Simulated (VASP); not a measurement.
Write the native input for VASP 6.6.1 that does the following.

| Item | Value |
| --- | --- |
| Task | single point |
| Functional | r2SCAN |
| Potentials or basis | VASP PAW PBE potentials, release 64 (Zr_sv, O) |
| Cutoff | 660 eV |
| k mesh | 8 × 8 × 8 |
| Occupations | gaussian, width 0.01 eV |
| Spin | non-collinear spin, zero start, spin-orbit coupling |
| Starting moments | [[0.0, 0.0, 0.0], [0.0, 0.0, 0.0], [0.0, 0.0, 0.0]] μB |
| Dipole correction | no |
| Further INCAR settings | ALGO = Normal; EDIFF = 1e-06; NBANDS = 37 |

ZrO2:

```
Zr O
1.0
     0.00000    2.44293    2.44293
     2.44293    0.00000    2.44293
     2.44293    2.44293    0.00000
Zr O
1 2
Cartesian
  0.0000 0.0000 0.0000
  1.2215 1.2215 1.2215
  3.6644 3.6644 3.6644
```

This cell differs from its parent crystal: strain -4.0%.

The input as run:

POSCAR

```
ZrO2
1.0
    0.0000000000      2.4429250423      2.4429250423
    2.4429250423      0.0000000000      2.4429250423
    2.4429250423      2.4429250423      0.0000000000
Zr O
1 2
Direct
    0.0000000000      0.0000000000      0.0000000000
    0.2500000000      0.2500000000      0.2500000000
    0.7500000000      0.7500000000      0.7500000000
```

INCAR.step1

```
  ALGO = Normal
  EDIFF = 1E-5
  ENCUT = 660
  GGA = PE
  GGA_COMPAT = F
  ISMEAR = 0
  LASPH = T
  LCHARG = F
  LMAXMIX = 4
  LREAL = F
  LSORBIT = T
  LWAVE = T
  MAGMOM = 0 0 0 0 0 0 0 0 0
  NBANDS = 37
  NELM = 200
  PREC = Accurate
  SIGMA = 0.01
```

INCAR.step2

```
  ALGO = Normal
  EDIFF = 1E-6
  ENCUT = 660
  GGA_COMPAT = F
  ISIF = 2
  ISMEAR = 0
  ISTART = 1
  LASPH = T
  LCHARG = F
  LMAXMIX = 4
  LMIXTAU = T
  LORBIT = 11
  LORBMOM = T
  LREAL = F
  LSORBIT = T
  LWAVE = F
  MAGMOM = 0 0 0 0 0 0 0 0 0
  METAGGA = R2SCAN
  NBANDS = 37
  NELM = 200
  PREC = Accurate
  SIGMA = 0.01
```

KPOINTS

```
k-points
0
Gamma
  8 8 8
```

Potentials or basis: VASP PAW PBE potentials, release 64 (Zr_sv, O).

Command:

```console
$ cat potpaw_PBE.64/Zr_sv/POTCAR potpaw_PBE.64/O/POTCAR > POTCAR
$ cp INCAR.step1 INCAR
$ mpirun -np 1 vasp_ncl > vasp.out
$ cp INCAR.step2 INCAR
$ mpirun -np 1 vasp_ncl > vasp.out
```

Results of the run:

```yaml
Pressure: 40.8 GPa
Net_moment: 0.00 μB per cell
Valence_electrons_inside_the_program's_atomic_spheres: Zr 9.69; O 5.23
```

Caveat: the cell differs from its parent crystal (strain -4.0%); the cell stands under pressure; the PAW data sets were made with another functional, which shifts forces and pressure a little.

Wall time 15 min on 1 thread of Oxide Virtual Turin-like Processor (shared host), peak memory 0.32 GiB.
